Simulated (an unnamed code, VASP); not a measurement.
**One calculation of NaHF2, two programs**

The input INCAR:

```
SYSTEM = NaHF2
PREC = Accurate ; ENCUT = 520
EDIFF = 1E-8 ; ISMEAR = -1
SIGMA = 0.02 ; LREAL = .False.
LASPH = .True. ; NELM = 120
ALGO = Normal ; ISIF = 2
LWAVE = .False. ; LCHARG = .False.
LEFG = .True. ; NBANDS = 19
GGA_COMPAT = .False.
```

KPOINTS

```
Automatic mesh
0
Gamma
  10 10 10
  0 0 0
```

POSCAR

```
NaHF2
1.0
    1.7566291622      1.0297548910      4.6525025164
   -1.7002612721      1.0124704388      4.6352180643
    0.0132151704     -1.9726422693      4.6288915157
Na H F
1 1 2
Direct
    0.0000000000      0.0000000000      0.0000000000
    0.5000000000      0.5000000000      0.5000000000
    0.4100000000      0.4100000000      0.4100000000
    0.5900000000      0.5900000000      0.5900000000
```

Input for the unnamed code:

```yaml
crystal:
  lattice:
    - [1.7566291622, 1.029754891, 4.6525025164]
    - [-1.7002612721, 1.0124704388, 4.6352180643]
    - [0.0132151704, -1.9726422693, 4.6288915157]
  atoms:
    - { symbol: Na, position: [0.0, 0.0, 0.0] }
    - { symbol: H, position: [0.5, 0.5, 0.5] }
    - { symbol: F, position: [0.41, 0.41, 0.41] }
    - { symbol: F, position: [0.59, 0.59, 0.59] }
kpoints:
  mp_grid: { grid: [10, 10, 10] }
scf:
  occupations: { method: fermi_dirac, width: 0.02 }
hamiltonian:
  xc: lda
  pseudopotentials: { kind: paw }
output:
  forces: true
  stress: true
  eigenvalues: true
  efg: { contact_densities: true }
  write_density: true
  write_potential: true
  elf: true
  volumetric_format: npy
```

Change from the starting cell: equal xy, yz and zx shear strains of +1 %, PAW files.

Alike in both runs: task electric field gradients; functional LDA; k mesh 10 × 10 × 10; occupations fermi-dirac, width 0.02 eV; no spin polarisation.

|  | VASP | unnamed code |
| --- | --- | --- |
| version | VASP 6.6.1 | unnamed code |
| potentials or method | VASP PAW LDA potentials, release 64 (Na_pv, H, F) | PAW with the unnamed code's default frozen-core files, scalar-relativistic |
| plane-wave cutoff (eV) | 520 | 420 |
| valence electrons in the cell | 22 | 24 |

```tsv
	VASP	unnamed code	unnamed code less VASP
gap on the k mesh at the Fermi level (eV)	6.31	6.34	+0.033
pressure (GPa)	-7.0	-7.0	0.00
traceless stress, the component that is largest in VASP (GPa)	-10.84	-11.25	-0.410
rms of the force components (eV/Å)	0.867	0.891	+0.0235
size of Vzz on the site where it differs most (V/Å²)	118.3	116.4	-1.86
```

LDA's correlation is that of Perdew and Zunger in VASP and of Perdew and Wang (1992) in the unnamed code. Atom by atom the forces differ by 0.023 eV/Å (rms over components). VASP's potentials hold 22 valence electrons a cell and the unnamed code's 24, so a difference there can come from the potentials and not from the codes.

Run times:

|  | unnamed code | VASP |
| --- | --- | --- |
| wall time | 19 s | not given |
| run on | 1 thread | 1 core |
| processor | Arm Neoverse V2 | Intel Xeon 8259CL |
| launch command | `dft run input.yaml --threads 1 --pin off --max-ram 4096MiB --backend cpu --events-out ev --progress --plain --runs-dir out` | `mpirun -np 1 vasp_std > vasp.out` |

Each run was timed once on a host shared with other jobs, which can slow it. A time includes anything else that the run computed. The unnamed code was a development build. These times show the scale of the cost.
